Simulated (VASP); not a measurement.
Here is a VASP 6.6.1 calculation.

The input INCAR:

```
PREC = Accurate
ENCUT = 600
EDIFF = 1E-8
ISMEAR = -1
SIGMA = 0.15
LREAL = False
LASPH = True
NELM = 80
ALGO = Normal
ISIF = 3
LWAVE = False
LCHARG = True
GGA = CA
NBANDS = 10
IBRION = 6
NFREE = 2
POTIM = 0.015
NSW = 1
```

File KPOINTS:

```
Automatic mesh
0
Gamma
  18 18 10
```

The input POSCAR:

```
Al
1.0
    2.6766950734      0.0000000000      0.0000000000
   -1.3383475367      2.3180859317      0.0000000000
    0.0000000000      0.0000000000      4.3883658606
Al
2
Direct
    0.6666666667      0.3333333333      0.7500000000
    0.3333333333      0.6666666667      0.2500000000
```

Potentials or basis: VASP PAW LDA potentials, release 64 (Al).

Run with:

```sh
$ cat potpaw_LDA.64/Al/POTCAR > POTCAR
$ mpirun -np 1 vasp_std > vasp.out
```

Task: Predict the Voigt bulk modulus.

Result: 154 GPa.

Task: Estimate the highest phonon frequency at Γ.

Result: 423 cm⁻¹.

Elastic tensor in Voigt notation (GPa, in the Cartesian axes of the cell as first typed):
```
230 121 112   0   0   0
121 230 112   0   0   0
112 112 232   0   0   0
  0   0   0  29   0   0
  0   0   0   0  29   0
  0   0   0   0   0  55
```

On the elastic constants: the cell is under a pressure of 18.2 GPa, the mean of the first three numbers on the first "in kB" line of OUTCAR. By the convention of its IBRION = 6 tables, VASP leaves the pressure out of the nine constants of the upper-left block (C11, C12, …, C33). The slopes of stress against strain, which give the moduli and decide stability, include it. So 18.2 GPa was added to those nine, and the others, such as C44, are unchanged. That makes C11 230 GPa in place of 212, and the Voigt bulk modulus 154 GPa in place of 135.

Caveat: the cell is under stress, which shifts elastic constants.

Timing: the LDA elastic-constant run behind this (2 atoms in its input) needed 8.3 min of wall time on one MPI rank of Intel Xeon 6975P-C (Granite Rapids). The host was shared with other jobs.
